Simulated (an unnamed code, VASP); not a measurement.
**Ta2N: VASP beside the unnamed code**

```
Ta N
1.0
     5.09638    0.00000    0.00000
    -2.54819    4.41360    0.00000
     0.00000    0.00000    5.14072
Ta N
6 3
Direct
  0.63107 0.63107 0.75260
  0.00000 0.36893 0.75260
  0.36893 0.00000 0.75260
  0.36893 0.36893 0.24740
  0.00000 0.63107 0.24740
  0.63107 0.00000 0.24740
  0.66667 0.33333 0.50000
  0.33333 0.66667 0.50000
  0.00000 0.00000 0.00000
```

Alike in both runs: task single point; functional LDA; k mesh 9 × 9 × 8; occupations gaussian, width 0.15 eV; no spin polarisation.

|  | VASP | unnamed code |
| --- | --- | --- |
| version | VASP 6.6.1 | unnamed code |
| potentials or method | VASP PAW LDA potentials, release 64 (Ta_pv, N), cutoff 520 eV | scalar-relativistic, plane waves, PAW |
| valence electrons in the cell | 81 | 93 |

The unnamed code gave:

| Property | Result |
| --- | --- |
| gap on the k mesh at the Fermi level (eV) | none |
| pressure (GPa) | 9.5 |
| traceless stress, the component that is largest in VASP (GPa) | -14.23 |
| rms of the force components (eV/Å) | 2.421 |

**Question.** Estimate VASP's values.

**Answer.** gap on the k mesh at the Fermi level (eV): none; pressure (GPa): 11.2; traceless stress, the component that is largest in VASP (GPa): -14.25; rms of the force components (eV/Å): 2.442.

LDA's correlation is that of Perdew and Zunger in VASP and of Perdew and Wang (1992) in the unnamed code. Atom by atom the forces differ by 0.024 eV/Å (rms over components). A gap of «none» marks a metal or a gap that the smearing closes. VASP's potentials hold 81 valence electrons a cell and the unnamed code's 93, so a difference there can come from the potentials and not from the codes.

Neither program's run includes spin-orbit coupling.

How long it took:

|  | VASP | unnamed code |
| --- | --- | --- |
| wall time | not given | 11 s |
| run on | 1 core | 4 threads |
| processor | Intel Xeon 6975P-C (Granite Rapids) | AMD EPYC 7R43 (Zen 3) |
| launch command | `mpirun -np 1 vasp_std > vasp.out` | `dft run input.yaml --threads 4 --pin off --max-ram 8192MiB --backend cpu --events-out ev --progress --plain --runs-dir out` |

Each run was timed once on a shared host, so it is rough. A time includes anything else that the run computed. The unnamed code was a development build.
